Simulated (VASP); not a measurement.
# BeTe (F-43m) in VASP: further runs, part 2 of 2

VASP 6.6.1. The steps go on from the part before.

**3. Elastic constants, PBEsol**

This run uses another cell than the first one, of 20.75 Å³/atom, 1.037 times its volume.

INCAR

```
SYSTEM = BeTe
PREC = Accurate ; ENCUT = 600
EDIFF = 1E-8 ; ISMEAR = 0
SIGMA = 0.01 ; LREAL = .FALSE.
LASPH = .TRUE. ; NELM = 80
ALGO = Normal ; ISIF = 3
LWAVE = .FALSE. ; LCHARG = .FALSE.
GGA = PS ; NBANDS = 11
IBRION = 6 ; NFREE = 2
POTIM = 0.015 ; NSW = 1
```

KPOINTS

```
Automatic mesh
0
G
  8 8 8
  0 0 0
```

POSCAR

```
BeTe
1.0
    0.0000000000      2.7479909288      2.7479909288
    2.7479909288      0.0000000000      2.7479909288
    2.7479909288      2.7479909288      0.0000000000
Be Te
1 1
Direct
    0.0000000000      0.0000000000      0.0000000000
    0.7500000000      0.7500000000      0.7500000000
```

Potentials or basis: VASP PAW PBE potentials, release 64 (Be, Te).

Launch:

```console
> cat potpaw_PBE.64/Be/POTCAR potpaw_PBE.64/Te/POTCAR > POTCAR
> mpirun -np 1 vasp_std > vasp.out
```

OUTCAR:

```text
SYSTEM = BeTe
   PREC = Accurate
   ENCUT = 600
   EDIFF = 1E-8
   ISMEAR = 0
   LREAL = .FALSE.
   LASPH = .TRUE.
   NELM = 80
   ISIF = 3
   GGA = PS
   IBRION = 6
   NFREE = 2
   POTIM = 0.015
   NSW = 1

 ion  position               nearest neighbor table
   1  0.000  0.000  0.000-   2 2.38   2 2.38   2 2.38   2 2.38
   2  0.750  0.750  0.750-   1 2.38   1 2.38   1 2.38   1 2.38

  LATTYP: Found a face centered cubic cell.
 ALAT       =     5.4959818576

  Lattice vectors:

 A1 = (   0.0000000000,   2.7479909288,   2.7479909288)
 A2 = (   2.7479909288,   0.0000000000,   2.7479909288)
 A3 = (   2.7479909288,   2.7479909288,   0.0000000000)
[... 759 lines left out ...]
          X           Y           Z          XY          YZ          ZX
  --------------------------------------------------------------------------------
  x     0.00000    -0.00000    -0.00000     0.00000    -6.88444     0.00000
  y     0.00000     0.00000     0.00000     0.00000     0.00000    -6.88444
  z    -0.00000    -0.00000     0.00000    -6.88444     0.00000     0.00000

 INTERNAL STRAIN TENSOR FOR ION    2 for displacements in x,y,z  (eV/Angst):
          X           Y           Z          XY          YZ          ZX
  --------------------------------------------------------------------------------
  x    -0.00000     0.00000     0.00000     0.00000     6.88425     0.00000
  y    -0.00000     0.00000    -0.00000     0.00000     0.00000     6.88425
  z     0.00000     0.00000    -0.00000     6.88425     0.00000     0.00000

 Eigenvectors and eigenvalues of the dynamical matrix
 ----------------------------------------------------

   1 f  =   15.364539 THz    96.538244 2PiTHz  512.505845 cm-1    63.542598 meV
             X         Y         Z           dx          dy          dz
      0.000000  0.000000  0.000000     0.000000    0.966449    0.000000
      4.121986  4.121986  4.121986     0.000000   -0.256858    0.000000
[... 21 lines left out ...]
   6 f/i=    0.000039 THz     0.000248 2PiTHz    0.001314 cm-1     0.000163 meV
             X         Y         Z           dx          dy          dz
      0.000000  0.000000  0.000000     0.000000    0.000000   -0.256858
      4.121986  4.121986  4.121986     0.000000    0.000000   -0.966449

--------------------------------------------------------------------------------------------------------

 ELASTIC MODULI CONTR FROM IONIC RELAXATION (kBar)
 Direction    XX          YY          ZZ          XY          YZ          ZX
 --------------------------------------------------------------------------------
 XX          -0.0000     -0.0000     -0.0000     -0.0000      0.0000      0.0000
 YY          -0.0000     -0.0000     -0.0000     -0.0000     -0.0000     -0.0000
 ZZ          -0.0000     -0.0000     -0.0000      0.0000     -0.0000      0.0000
 XY          -0.0000     -0.0000      0.0000   -225.0039      0.0000      0.0000
 YZ           0.0000     -0.0000     -0.0000      0.0000   -225.0039      0.0000
 ZX           0.0000     -0.0000      0.0000      0.0000      0.0000   -225.0039
 --------------------------------------------------------------------------------

 TOTAL ELASTIC MODULI (kBar)
 Direction    XX          YY          ZZ          XY          YZ          ZX
 --------------------------------------------------------------------------------
 XX        1137.5157    519.5783    519.5783     -0.0000      0.0000      0.0000
 YY         519.5783   1137.5157    519.5783      0.0000     -0.0000     -0.0000
 ZZ         519.5783    519.5783   1137.5157     -0.0000      0.0000      0.0000
 XY          -0.0000      0.0000     -0.0000    552.1689      0.0000      0.0000
 YZ           0.0000     -0.0000      0.0000      0.0000    552.1689      0.0000
 ZX           0.0000     -0.0000      0.0000      0.0000      0.0000    552.1689
 --------------------------------------------------------------------------------
```

OSZICAR:

```text
N       E                     dE             d eps       ncg     rms          rms(c)
DAV:   1     0.215384152584E+02    0.21538E+02   -0.36932E+03   638   0.672E+02
DAV:   2    -0.711881272973E+01   -0.28657E+02   -0.26980E+02   845   0.101E+02
[... 183 lines left out ...]
DAV:   1    -0.818026087152E+01    0.47981E-03   -0.27861E-01  2111   0.241E+00    0.125E-01
DAV:   2    -0.818076866250E+01   -0.50779E-03   -0.60150E-03  2525   0.501E-01    0.678E-02
DAV:   3    -0.818074089993E+01    0.27763E-04   -0.10981E-04  2692   0.676E-02    0.242E-02
DAV:   4    -0.818074077010E+01    0.12982E-06   -0.50940E-06  2613   0.148E-02    0.133E-02
DAV:   5    -0.818074068439E+01    0.85713E-07   -0.68433E-07  2426   0.458E-03    0.194E-03
DAV:   6    -0.818074068629E+01   -0.18970E-08   -0.57582E-08  2519   0.154E-03
  17 F= -.81807407E+01 E0= -.81807407E+01  d E =-.454522E-54
```

Run time: 5.3 min. Hardware: 1 thread of Intel Xeon 6975P-C, shared host; peak memory 0.3 GiB.

What came out:

```yaml
Elastic_constants_C11_C12_C44: 118, 56, 55 GPa
Voigt_bulk_modulus: 77 GPa
Highest_phonon_frequency_at_Γ_LO-TO_splitting_left_out: 513 cm⁻¹
```

Phonon frequencies in cm⁻¹ (negative: imaginary):
```
              q point        frequencies
(0.000, 0.000, 0.000)  0 0 0 513 513 513
```

Elastic tensor in Voigt notation (GPa, in the Cartesian axes of the cell as first typed):
```
118  56  56   0   0   0
 56 118  56   0   0   0
 56  56 118   0   0   0
  0   0   0  55   0   0
  0   0   0   0  55   0
  0   0   0   0   0  55
```

Clamped-ion elastic tensor (GPa):
```
118  56  56   0   0   0
 56 118  56   0   0   0
 56  56 118   0   0   0
  0   0   0  78   0   0
  0   0   0   0  78   0
  0   0   0   0   0  78
```

Pressure term: the cell is under a pressure of 4.3 GPa, the mean of the first three numbers on OUTCAR's first "in kB" line. By convention, VASP's IBRION = 6 tables give the curvature of the energy in logarithmic strain, while the moduli and stability follow from the slopes of stress against strain. In a stressed cell the two differ by the pressure in the nine constants of the upper-left block (C11, C12, …, C33). So 4.3 GPa was added to those nine, and the others, such as C44, are unchanged. That makes C11 118 GPa in place of 114, and the Voigt bulk modulus 77 GPa in place of 73. The table in the OUTCAR excerpt is as VASP printed it.

Caveat: the cell is under stress, which shifts elastic constants; the PAW data sets were made with another functional, which shifts forces and pressure a little; spin-orbit coupling is left out, which moves the levels of the heavy elements.

**4. Elastic constants, PBEsol**

This run uses another cell than the first one, of 21.35 Å³/atom, 1.067 times its volume.

INCAR

```
PREC = Accurate
ENCUT = 600
EDIFF = 1E-8
ISMEAR = 0
SIGMA = 0.01
LREAL = F
LASPH = T
NELM = 60
ALGO = Normal
ISIF = 3
LWAVE = F
LCHARG = T
GGA = PS
IBRION = 6
NFREE = 2
POTIM = 0.015
NSW = 1
```

KPOINTS

```
Automatic mesh
0
Gamma
  8 8 8
```

POSCAR

```
BeTe
1.0
    0.0000000000      2.7740586588      2.7740586588
    2.7740586588      0.0000000000      2.7740586588
    2.7740586588      2.7740586588      0.0000000000
Be Te
1 1
Direct
    0.0000000000      0.0000000000      0.0000000000
    0.7500000000      0.7500000000      0.7500000000
```

Potentials or basis: VASP PAW PBE potentials, release 64 (Be, Te).

Launch:

```console
> cat potpaw_PBE.64/Be/POTCAR potpaw_PBE.64/Te/POTCAR > POTCAR
> mpirun -np 1 vasp_std > vasp.out
```

OUTCAR:

```text
PREC = Accurate
   ENCUT = 600
   EDIFF = 1E-8
   ISMEAR = 0
   LREAL = F
   LASPH = T
   NELM = 60
   ISIF = 3
   GGA = PS
   IBRION = 6
   NFREE = 2
   POTIM = 0.015
   NSW = 1

 ion  position               nearest neighbor table
   1  0.000  0.000  0.000-   2 2.40   2 2.40   2 2.40   2 2.40
   2  0.750  0.750  0.750-   1 2.40   1 2.40   1 2.40   1 2.40

  LATTYP: Found a face centered cubic cell.
 ALAT       =     5.5481173176

  Lattice vectors:

 A1 = (   0.0000000000,   2.7740586588,   2.7740586588)
 A2 = (   2.7740586588,   0.0000000000,   2.7740586588)
 A3 = (   2.7740586588,   2.7740586588,   0.0000000000)

Analysis of symmetry for initial positions (statically):
=====================================================================
[... 686 lines left out ...]
  x     0.00000    -0.00000    -0.00000     0.00000    -6.01455     0.00000
  y    -0.00000     0.00000    -0.00000     0.00000     0.00000    -6.01455
  z    -0.00000    -0.00000     0.00000    -6.01455     0.00000     0.00000

 INTERNAL STRAIN TENSOR FOR ION    2 for displacements in x,y,z  (eV/Angst):
          X           Y           Z          XY          YZ          ZX
  --------------------------------------------------------------------------------
  x     0.00000    -0.00000    -0.00000     0.00000     6.00668     0.00000
  y     0.00000     0.00000     0.00000     0.00000     0.00000     6.00668
  z    -0.00000    -0.00000     0.00000     6.00668     0.00000     0.00000

 Eigenvectors and eigenvalues of the dynamical matrix
 ----------------------------------------------------

   1 f  =   14.802241 THz    93.005226 2PiTHz  493.749625 cm-1    61.217124 meV
             X         Y         Z           dx          dy          dz
      0.000000  0.000000  0.000000    -0.000000    0.966446    0.000000
      4.161088  4.161088  4.161088    -0.000000   -0.256869    0.000000
[... 21 lines left out ...]
   6 f/i=    0.000202 THz     0.001270 2PiTHz    0.006740 cm-1     0.000836 meV
             X         Y         Z           dx          dy          dz
      0.000000  0.000000  0.000000     0.015703    0.242108   -0.084371
      4.161088  4.161088  4.161088     0.059082    0.910912   -0.317438

--------------------------------------------------------------------------------------------------------

 ELASTIC MODULI CONTR FROM IONIC RELAXATION (kBar)
 Direction    XX          YY          ZZ          XY          YZ          ZX
 --------------------------------------------------------------------------------
 XX          -0.0000     -0.0000     -0.0000      0.0000     -0.0000     -0.0000
 YY          -0.0000     -0.0000     -0.0000      0.0000      0.0000     -0.0000
 ZZ          -0.0000     -0.0000     -0.0000     -0.0000      0.0000     -0.0000
 XY           0.0000      0.0000     -0.0000   -179.6260      0.0000      0.0000
 YZ          -0.0000      0.0000      0.0000      0.0000   -179.6260     -0.0000
 ZX          -0.0000     -0.0000     -0.0000      0.0000     -0.0000   -179.6260
 --------------------------------------------------------------------------------

 TOTAL ELASTIC MODULI (kBar)
 Direction    XX          YY          ZZ          XY          YZ          ZX
 --------------------------------------------------------------------------------
 XX        1073.1534    465.5361    465.5361     -0.0000      0.0000     -0.0000
 YY         465.5361   1073.1534    465.5361      0.0000      0.0000     -0.0000
 ZZ         465.5361    465.5361   1073.1534      0.0000      0.0000     -0.0000
 XY          -0.0000      0.0000      0.0000    530.8443      0.0000      0.0000
 YZ           0.0000      0.0000      0.0000      0.0000    530.8443     -0.0000
 ZX          -0.0000     -0.0000     -0.0000      0.0000     -0.0000    530.8443
 --------------------------------------------------------------------------------
```

OSZICAR:

```text
N       E                     dE             d eps       ncg     rms          rms(c)
DAV:   1     0.232022376307E+02    0.23202E+02   -0.37480E+03   464   0.922E+02
DAV:   2    -0.744292417457E+01   -0.30645E+02   -0.29641E+02   624   0.105E+02
[... 183 lines left out ...]
DAV:   1    -0.820441458848E+01    0.53495E-03   -0.32582E-01  1520   0.331E+00    0.143E-01
DAV:   2    -0.820498217361E+01   -0.56759E-03   -0.66267E-03  2032   0.670E-01    0.669E-02
DAV:   3    -0.820495073792E+01    0.31436E-04   -0.83946E-05  2200   0.689E-02    0.199E-02
DAV:   4    -0.820494968067E+01    0.10572E-05   -0.79707E-06  2016   0.217E-02    0.351E-03
DAV:   5    -0.820494954503E+01    0.13564E-06   -0.13990E-06  1904   0.825E-03    0.287E-03
DAV:   6    -0.820494954842E+01   -0.33882E-08   -0.68264E-08  2040   0.220E-03
  17 F= -.82049495E+01 E0= -.82049495E+01  d E =-.366034E-24
```

Wall time 5.7 min (1 thread of Intel Xeon 6975P-C, shared host); peak memory 0.28 GiB.

Results:

```yaml
Elastic_constants_C11_C12_C44: 110, 49, 53 GPa
Voigt_bulk_modulus: 69 GPa
Highest_phonon_frequency_at_Γ_LO-TO_splitting_left_out: 494 cm⁻¹
```

Phonon frequencies in cm⁻¹ (negative: imaginary):
| q point | frequencies |
| --- | --- |
| (0.000, 0.000, 0.000) | 0 0 0 494 494 494 |

Elastic tensor in Voigt notation (GPa, in the Cartesian axes of the cell as first typed):
```
110  49  49   0   0   0
 49 110  49   0   0   0
 49  49 110   0   0   0
  0   0   0  53   0   0
  0   0   0   0  53   0
  0   0   0   0   0  53
```

Clamped-ion elastic tensor (GPa):
```
110  49  49   0   0   0
 49 110  49   0   0   0
 49  49 110   0   0   0
  0   0   0  71   0   0
  0   0   0   0  71   0
  0   0   0   0   0  71
```

Pressure term: here the cell is under a pressure of 2.2 GPa, so 2.2 GPa was added to the nine constants of the upper-left block (C11, C12, …, C33). That makes C11 110 GPa in place of 107, and the Voigt bulk modulus 69 GPa in place of 67. The table in the OUTCAR excerpt is as VASP printed it.

Caveat: the cell is under stress, which shifts elastic constants; the PAW data sets were made with another functional, which shifts forces and pressure a little; spin-orbit coupling is left out, which moves the levels of the heavy elements.

**5. Elastic constants, PBEsol**

This run uses another cell than the first one, of 21.66 Å³/atom, 1.083 times its volume.

INCAR, as its differences from that of step 4:

```diff
@@ -7,3 +7,3 @@
 LASPH = T
-NELM = 60
+NELM = 80
 ALGO = Normal
@@ -11,4 +11,5 @@
 LWAVE = F
-LCHARG = T
+LCHARG = F
 GGA = PS
+NBANDS = 11
 IBRION = 6
```

KPOINTS

```
regular mesh
0
Gamma
  8 8 8
```

POSCAR

```
BeTe
1.0
    0.0000000000      2.7875808297      2.7875808297
    2.7875808297      0.0000000000      2.7875808297
    2.7875808297      2.7875808297      0.0000000000
Be Te
1 1
Direct
    0.0000000000      0.0000000000      0.0000000000
    0.7500000000      0.7500000000      0.7500000000
```

Launch:

```console
> cat potpaw_PBE.64/Be/POTCAR potpaw_PBE.64/Te/POTCAR > POTCAR
> mpirun -np 1 vasp_std > vasp.out
```

Wall time 5.8 min (1 thread of Intel Xeon 6975P-C, shared host); peak memory 0.31 GiB.

The run converged. Its results:

* Elastic constants C11, C12, C44: 105, 45, 52 GPa
* Voigt bulk modulus: 65 GPa
* Highest phonon frequency at Γ, LO-TO splitting left out: 484 cm⁻¹

Phonon frequencies in cm⁻¹ (negative: imaginary):
```csv
q point,frequencies
"(0.000, 0.000, 0.000)",0 0 0 484 484 484
```

Elastic tensor in Voigt notation (GPa, in the Cartesian axes of the cell as first typed):
```
105  45  45   0   0   0
 45 105  45   0   0   0
 45  45 105   0   0   0
  0   0   0  52   0   0
  0   0   0   0  52   0
  0   0   0   0   0  52
```

Clamped-ion elastic tensor (GPa):
```
105  45  45   0   0   0
 45 105  45   0   0   0
 45  45 105   0   0   0
  0   0   0  68   0   0
  0   0   0   0  68   0
  0   0   0   0   0  68
```

Pressure term: here the cell is under a pressure of 1.3 GPa, so 1.3 GPa was added to the nine constants of the upper-left block (C11, C12, …, C33). That makes C11 105 GPa in place of 104, and the Voigt bulk modulus 65 GPa in place of 64.

Caveat: the cell is under stress, which shifts elastic constants; the PAW data sets were made with another functional, which shifts forces and pressure a little; spin-orbit coupling is left out, which moves the levels of the heavy elements.
